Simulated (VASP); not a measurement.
Crystal: SnSe5.

```xyz
6
Lattice="6.6718 0.0000 0.0000 -3.3359 5.7780 0.0000 0.0000 0.0000 3.7777" Properties=species:S:1:pos:R:3 pbc="T T T"
Sn    0.0000    0.0000    1.8889
Se    0.0000    3.8520    1.8889
Se   -2.1933    3.7990    0.0000
Se    4.3867    0.0000    0.0000
Se    1.1426    1.9790    0.0000
Se    3.3359    1.9260    1.8889
```

The cell was generated, and may not be a known phase.

| Item | Value |
| --- | --- |
| Program | VASP 6.6.1 |
| Task | relaxation of cell and atoms |
| Functional | PBE |
| Potentials or basis | VASP PAW PBE potentials, release 64 (Sn_d, Se) |
| Cutoff | 600 eV |
| k mesh | 6 × 6 × 10 |
| Occupations | gaussian, width 0.1 eV |
| Spin | no spin polarisation |

At the start: pressure -0.4 GPa; volume 24.27 Å³/atom.

Problem. Where does the relaxation end?

Solution. Over 9 steps the energy falls by 8.6 meV/atom and the volume is 23.66 Å³/atom (-2.5 %); space group P-62m (No. 189, to 0.1 Å) before and after.

Step by step:
```tsv
step	energy change (eV)	largest force (eV/Å)	pressure (GPa)	volume (Å³)
1	0.0000	0.0483	-0.45	145.63
2	-0.0230	0.0563	-0.15	144.19
3	-0.0428	0.0751	0.43	141.49
4	-0.0434	0.0798	0.57	140.90
5	-0.0462	0.0926	-0.41	142.81
6	-0.0472	0.0880	-0.09	142.17
7	-0.0488	0.0716	-0.07	142.12
8	-0.0516	0.0213	-0.01	142.00
9	-0.0518	0.0014	0.01	141.96
```

Final structure:
```
Sn Se
1.0
     6.46837    0.00000    0.00000
    -3.23419    5.60177    0.00000
     0.00000    0.00000    3.91774
Sn Se
1 5
Direct
  0.00000 0.00000 0.50000
  0.33333 0.66667 0.50000
  0.00000 0.65023 0.00000
  0.65023 0.00000 0.00000
  0.34977 0.34977 0.00000
  0.66667 0.33333 0.50000
```

Run time: the PBE cell relaxation behind this (6 atoms in its input) took 25 min on one MPI rank of virtual AMD Turin. The command was `mpirun -np 1 vasp_std > vasp.out`. The host was shared with other jobs.
